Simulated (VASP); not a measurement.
A run of VASP 6.6.1 is set up as follows.

File INCAR:

```
SYSTEM = Si4C3
  PREC = Accurate
  ENCUT = 600
  EDIFF = 1E-6
  ISMEAR = 0
  SIGMA = 0.2
  LREAL = .False.
  LASPH = .True.
  NELM = 120
  ALGO = Normal
  ISIF = 2
  LWAVE = .False.
  LCHARG = .True.
  GGA = PE
  LELF = .True.
  LVHAR = .True.
  NBANDS = 23
  GGA_COMPAT = .False.
```

File KPOINTS:

```
regular mesh
0
Gamma
  4 4 3
  0 0 0
```

Contents of POSCAR:

```
Si4C3
1.0
    5.0667679305     -0.0000000030      0.0000000000
   -2.5333839627      4.3879497443      0.0000000000
    0.0000000000      0.0000000000      3.7925168993
Si C
4 3
Direct
    0.5000000000      0.0000000000      0.0000000000
    0.0000000000      0.5000000000      0.0000000000
    0.5000000000      0.5000000000      0.0000000000
    0.0000000000      0.0000000000      0.0000000000
    0.5000000000      0.0000000000      0.5000000000
    0.0000000000      0.5000000000      0.5000000000
    0.5000000000      0.5000000000      0.5000000000
```

Potentials or basis: VASP PAW PBE potentials, release 64 (Si, C).

Launch:

```bash
$ cat potpaw_PBE.64/Si/POTCAR potpaw_PBE.64/C/POTCAR > POTCAR
$ mpirun -np 1 vasp_std > vasp.out
```

What does it give for the pressure?

-0.3 GPa.

Predict the band gap on the k mesh.

zero (bands 14 and 15 overlap by 0.33 eV).

Stress tensor (GPa, compression positive):
```
-0.19  0.00  0.00
 0.00 -0.19  0.00
 0.00  0.00 -0.62
```

Caveat: the k points lie up to 0.55 Å⁻¹ apart; semilocal functionals underestimate gaps, and a narrow one can read as zero.

Time and hardware: the PBE single point behind this (7 atoms in its input) took 17 s (wall time) on one MPI rank of Intel Xeon (Emerald Rapids). The host was shared, so the time is rough.
